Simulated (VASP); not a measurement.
# InP (R3m) in VASP: further runs

Aim: see how the results for InP move with the level of theory and the settings. Levels: PBE, r2SCAN. Tasks: single point.

Program: VASP 6.6.1. These are calculated values, not measurements. Logs are shortened: lines on timing, memory, paths and dates and some standing lists are left out, and cuts for length are marked.

## (1) The cell of the first run

Symmetry: R3m, No. 160, trigonal system. The conventional cell has a = 4.344 Å, b = 4.344 Å, c = 10.007 Å, α = 90.00°, β = 90.00°, γ = 120.00°. Within 3.4 Å of In (site symmetry 3m) lie 4 P at 2.56 to 2.62 Å. P (site symmetry 3m) has 4 In at 2.56 to 2.62 Å within 3.4 Å.

## (2) Single point, PBE (epitaxial 111 strain +4.0%)

INCAR reads:

```
SYSTEM = InP
ALGO     = Normal         ! electronic algorithm
EDIFF    = 1E-7           ! SCF threshold, eV
ENCUT    = 520            ! plane-wave cutoff, eV
GGA      = PE             ! functional
ISIF     = 2              ! what is computed and relaxed
ISMEAR   = -1             ! smearing method
LASPH    = .True.         ! aspherical terms in the spheres
LCHARG   = .False.        ! write CHGCAR
LREAL    = .False.        ! projectors in reciprocal space
LWAVE    = .False.        ! write WAVECAR
NBANDS   = 16             ! bands
NELM     = 80             ! most SCF steps
PREC     = Accurate       ! precision mode
SIGMA    = 0.02           ! smearing width, eV
```

KPOINTS reads:

```
k-points
0
Gamma
  8 8 8
  0 0 0
```

POSCAR reads:

```
InP
1.0
   -0.1220885064      2.9498506338      2.9498506338
    2.9498506338     -0.1220885064      2.9498506338
    2.9498506338      2.9498506338     -0.1220885064
In P
1 1
Direct
   -0.0031114706     -0.0031114706     -0.0031114706
    0.2531114706      0.2531114706      0.2531114706
```

Potentials or basis: VASP PAW PBE potentials, release 64 (In_d, P).

The run is started by

```sh
> cat potpaw_PBE.64/In_d/POTCAR potpaw_PBE.64/P/POTCAR > POTCAR
> mpirun -np 1 vasp_std > vasp.out
```

OUTCAR:

```text
SYSTEM = InP
   EDIFF = 1E-7
   ENCUT = 520
   GGA = PE
   ISIF = 2
   ISMEAR = -1
   LASPH = .True.
   LREAL = .False.
   NELM = 80
   PREC = Accurate

 ion  position               nearest neighbor table
   1  0.997  0.997  0.997-   2 2.56   2 2.62   2 2.62   2 2.62
   2  0.253  0.253  0.253-   1 2.56   1 2.62   1 2.62   1 2.62

  LATTYP: Found a trigonal (rhomboedric) cell.
 ALAT       =     4.1735048972
 COS(alpha) =     0.4582195121

  Lattice vectors:

 A1 = (  -0.1220885064,   2.9498506338,   2.9498506338)
 A2 = (   2.9498506338,  -0.1220885064,   2.9498506338)
 A3 = (   2.9498506338,   2.9498506338,  -0.1220885064)

Analysis of symmetry for initial positions (statically):
=====================================================================
 Subroutine PRICEL returns:
 Original cell was already a primitive cell.

 Routine SETGRP: Setting up the symmetry group for a
 trigonal (rhombohedral) supercell.

 Subroutine GETGRP returns: Found  6 space group operations
 (whereof  6 operations were pure point group operations)
 out of a pool of 12 trial point group operations.

The static configuration has the point symmetry C_3v.

Analysis of symmetry for dynamics (positions and initial velocities):
=====================================================================
 Subroutine PRICEL returns:
 Original cell was already a primitive cell.

 Routine SETGRP: Setting up the symmetry group for a
 trigonal (rhombohedral) supercell.

 Subroutine GETGRP returns: Found  6 space group operations
 (whereof  6 operations were pure point group operations)
 out of a pool of 12 trial point group operations.

The dynamic configuration has the point symmetry C_3v.

 Subroutine INISYM returns: Found  6 space group operations
 (whereof  6 operations are pure point group operations),
 and found     1 'primitive' translations

----------------------------------------------------------------------------------------

                                     Primitive cell

  volume of cell :      54.5222

  direct lattice vectors                    reciprocal lattice vectors
    -0.122088506  2.949850634  2.949850634    -0.159324233  0.166203050  0.166203050
     2.949850634 -0.122088506  2.949850634     0.166203050 -0.159324233  0.166203050
     2.949850634  2.949850634 -0.122088506     0.166203050  0.166203050 -0.159324233

  length of vectors
     4.173504897  4.173504897  4.173504897     0.283956191  0.283956191  0.283956191

  position of ions in fractional coordinates (direct lattice)
     0.996888529  0.996888529  0.996888529
     0.253111471  0.253111471  0.253111471

  ion indices of the primitive-cell ions
   primitive index   ion index
                 1           1
                 2           2

----------------------------------------------------------------------------------------

 KPOINTS: k-points

Automatic generation of k-mesh.
 Grid dimensions read from file:
 generate k-points for:    8    8    8

 Generating k-lattice:

  Cartesian coordinates                     Fractional coordinates (reciprocal lattice)
    -0.019915529  0.020775381  0.020775381     0.125000000  0.000000000  0.000000000
     0.020775381 -0.019915529  0.020775381     0.000000000  0.125000000  0.000000000
     0.020775381  0.020775381 -0.019915529     0.000000000  0.000000000  0.125000000

  Length of vectors
     0.035494524  0.035494524  0.035494524

  Shift w.r.t. Gamma in fractional coordinates (k-lattice)
     0.000000000  0.000000000  0.000000000

 Subroutine IBZKPT returns following result:
 ===========================================

 Found     65 irreducible k-points:

 Following reciprocal coordinates:
            Coordinates               Weight
  0.000000  0.000000  0.000000      1.000000
  0.125000  0.000000 -0.000000      6.000000
  0.250000  0.000000 -0.000000      6.000000
  0.375000 -0.000000 -0.000000      6.000000
  0.500000  0.000000 -0.000000      3.000000
  0.125000  0.125000 -0.000000      6.000000
[... 16 lines left out ...]
  0.250000  0.125000  0.125000      6.000000
  0.375000  0.125000  0.125000      6.000000
 [... further k-points ...]
   k-points           NKPTS =     65   k-points in BZ     NKDIM =     65   number of bands    NBANDS=     16
   number of dos      NEDOS =    301   number of ions     NIONS =      2
   total plane-waves  NPLWV =  32768
   dimension x,y,z NGX =    32 NGY =   32 NGZ =   32
   dimension x,y,z NGXF=    64 NGYF=   64 NGZF=   64
   ions per type =               1   1
   NGX,Y,Z   is equivalent  to a cutoff of  12.75, 12.75, 12.75 a.u.
   NGXF,Y,Z  is equivalent  to a cutoff of  25.49, 25.49, 25.49 a.u.
 SYSTEM =  InP
   PREC   = accura    normal or accurate (medium, high low for compatibility)
   ISTART =      0    job   : 0-new  1-cont  2-samecut
   ICHARG =      2    charge: 1-file 2-atom 10-const
   ISPIN  =      1    spin polarized calculation?
   LNONCOLLINEAR =      F non collinear calculations
   LSORBIT =      F    spin-orbit coupling
   LASPH  =      T    aspherical Exc in radial PAW
   ENCUT  =  520.0 eV  38.22 Ry    6.18 a.u.   7.76  7.76  7.76*2*pi/ulx,y,z
   NELM   =     80;   NELMIN=  2; NELMDL= -5     # of ELM steps
   EDIFF  = 0.1E-06   stopping-criterion for ELM
   LREAL  =      F    real-space projection
   EDIFFG = 0.1E-05   stopping-criterion for IOM
   NSW    =      0    number of steps for IOM
   IBRION =     -1    ionic relax: 0-MD 1-quasi-New 2-CG
   NFREE  =      0    steps in history (QN), initial steepest desc. (CG)
   ISIF   =      2    stress and relaxation
   ISYM   =      2    0-nonsym 1-usesym 2-fastsym
   POTIM  = 0.5000    time-step for ionic-motion
   TEBEG  =    0.0;   TEEND  =   0.0 temperature during run
   PSTRESS=    0.0 pullay stress
   NELECT =      18.0000    total number of electrons
   NUPDOWN=      -1.0000    fix difference up-down
   EMIN   =  10.00;   EMAX   =-10.00  energy-range for DOS
   EFERMI =   0.00;   METHOD = LEGACY
   ISMEAR =    -1;   SIGMA  =   0.02  broadening in eV -4-tet -1-fermi 0-gaus
   EFERMI_NEDOS =   21; number of points for ismear=-14 and -15
   IALGO  =     38    algorithm
   IMIX   =      4    mixing-type and parameters
     AMIX     =   0.40;   BMIX     =  1.00
     AMIX_MAG =   1.60;   BMIX_MAG =  1.00
  volume/ion in A,a.u.               =      27.26       183.97
  Fermi-wavevector in a.u.,A,eV,Ry     =   1.131465  2.138159 17.418355  1.280213
  Thomas-Fermi vector in A             =   2.268164
   LORBIT       =      0    0 simple, 1 ext, 2 COOP (PROOUT), +10 PAW based schemes
   GGA     = PE    functional components
   LHFCALC =     F    Hartree Fock is set to
   AEXX    =    0.0000 exact exchange contribution
   IVDW    =     0    specifies the selected vdW correction
   LEPSILON=     F    determine dielectric tensor
   LRPA    =     F    only Hartree local field effects (RPA)
 non-spin polarized calculation
  energy-cutoff  :      520.00
  volume of cell :       54.52
 maximum number of plane-waves:      1490
   NGX = 15   NGY = 15   NGZ = 15

 number of electron      18.0000001 magnetization

 Free energy of the ion-electron system (eV)
  ---------------------------------------------------
  ext. energy  EPLUGINS =         0.00000000
  ---------------------------------------------------
  free energy    TOTEN  =        -8.36437190 eV

  energy without entropy =       -8.36436925  energy(sigma->0) =       -8.36437057

 E-fermi :   4.5540     XC(G=0):  -8.9366

 val. band max:        4.4293622478   @ k =   0.0000   0.0000   0.0000
 cond. band min:       4.6755461984   @ k =   0.0000   0.0000   0.0000
 fundamental gap:      0.2461839506
 Fermi energy:         4.5539817709

 k-point     1 :       0.0000    0.0000    0.0000
  band No.  band energies     occupation
      1      -9.7038      2.00000
      2      -9.6967      2.00000
      3      -9.6967      2.00000
      4      -9.5838      2.00000
      5      -9.5838      2.00000
      6      -6.6413      2.00000
[... 8 lines left out ...]
     15      13.6892      0.00000
     16      13.6892      0.00000

 k-point     2 :       0.1250    0.0000   -0.0000
  band No.  band energies     occupation
      1      -9.7118      2.00000
      2      -9.6952      2.00000
      3      -9.6918      2.00000
      4      -9.5842      2.00000
      5      -9.5831      2.00000
      6      -6.4902      2.00000
[... 8 lines left out ...]
     15      13.1206      0.00000
     16      13.4752      0.00000

 k-point     3 :       0.2500    0.0000   -0.0000
  band No.  band energies     occupation
      1      -9.7396      2.00000
      2      -9.6838      2.00000
      3      -9.6813      2.00000
      4      -9.5839      2.00000
      5      -9.5797      2.00000
      6      -6.0711      2.00000
[... 8 lines left out ...]
     15      13.1394      0.00000
     16      13.4715      0.00000

 k-point     4 :       0.3750   -0.0000   -0.0000
  band No.  band energies     occupation
      1      -9.7668      2.00000
      2      -9.6747      2.00000
      3      -9.6730      2.00000
      4      -9.5813      2.00000
      5      -9.5734      2.00000
      6      -5.5249      2.00000
[... 8 lines left out ...]
     15      13.3324      0.00000
     16      14.1462      0.00000
[... 324 lines left out ...]
 k-point    22 :       0.1250    0.1250    0.1250
  band No.  band energies     occupation
      1      -9.7204      2.00000
      2      -9.6894      2.00000
      3      -9.6894      2.00000
      4      -9.5840      2.00000
      5      -9.5840      2.00000
      6      -6.4675      2.00000
[... 8 lines left out ...]
     15      12.9642      0.00000
     16      13.4443      0.00000

 k-point    23 :       0.2500    0.1250    0.1250
  band No.  band energies     occupation
      1      -9.7399      2.00000
      2      -9.6837      2.00000
      3      -9.6780      2.00000
      4      -9.5882      2.00000
      5      -9.5791      2.00000
      6      -6.2124      2.00000
[... 8 lines left out ...]
     15      13.1551      0.00000
     16      14.3993      0.00000

 k-point    24 :       0.3750    0.1250    0.1250
  band No.  band energies     occupation
      1      -9.7646      2.00000
      2      -9.6721      2.00000
      3      -9.6698      2.00000
      4      -9.5889      2.00000
      5      -9.5741      2.00000
      6      -5.7322      2.00000
[... 8 lines left out ...]
     15      14.1567      0.00000
     16      14.6746      0.00000

 [... further k-points ...]
[... 5 lines left out ...]
  --------------------------------------------------------------------------------------
  -------------------------------------------------------------------------------------
  Total       -0.5648559     -0.5648559     -0.5648559      0.5410902      0.5410902      0.5410902
  in kB      -16.5987191    -16.5987191    -16.5987191     15.9003469     15.9003469     15.9003469
  external PRESSURE =     -16.5987191 kB  Pullay stress =       0.0000000 kB

 VOLUME and BASIS-vectors are now :
 -----------------------------------------------------------------------------
  energy-cutoff  :      520.00
  volume of cell :       54.52
      direct lattice vectors                 reciprocal lattice vectors
    -0.122088506  2.949850634  2.949850634    -0.159324233  0.166203050  0.166203050
     2.949850634 -0.122088506  2.949850634     0.166203050 -0.159324233  0.166203050
     2.949850634  2.949850634 -0.122088506     0.166203050  0.166203050 -0.159324233

 POSITION                                       TOTAL-FORCE (eV/Angst)
 -----------------------------------------------------------------------------------
      5.75964      5.75964      5.75964        -0.013211     -0.013211     -0.013211
      1.46238      1.46238      1.46238         0.013211      0.013211      0.013211
 -----------------------------------------------------------------------------------
    total drift:                               -0.000055     -0.000055     -0.000055

  FREE ENERGIE OF THE ION-ELECTRON SYSTEM (eV)
  ---------------------------------------------------
  free  energy   TOTEN  =        -8.3643718968 eV

  energy  without entropy=       -8.3643692479  energy(sigma->0) =       -8.36437057
```

Run time: 82 s. Hardware: 1 thread of Intel Xeon 8259CL, shared host; peak memory 0.21 GiB.

Results:

| Item | Value |
| --- | --- |
| Free energy | -8.3644 eV |
| Pressure | -1.7 GPa |
| Largest force | 0.023 eV/Å |
| Band gap on the k mesh | 0.25 eV |

Forces in eV/Å, atoms in the order of the input:
```
In  -0.013 -0.013 -0.013
P    0.013  0.013  0.013
```

Stress tensor (GPa, compression positive):
```
-1.66  1.59  1.59
 1.59 -1.66  1.59
 1.59  1.59 -1.66
```

Caveat: the cell differs from its parent crystal (epitaxial 111 strain +4.0%); spin-orbit coupling is left out, which moves the levels of the heavy elements.

[end of part 1 of 2]
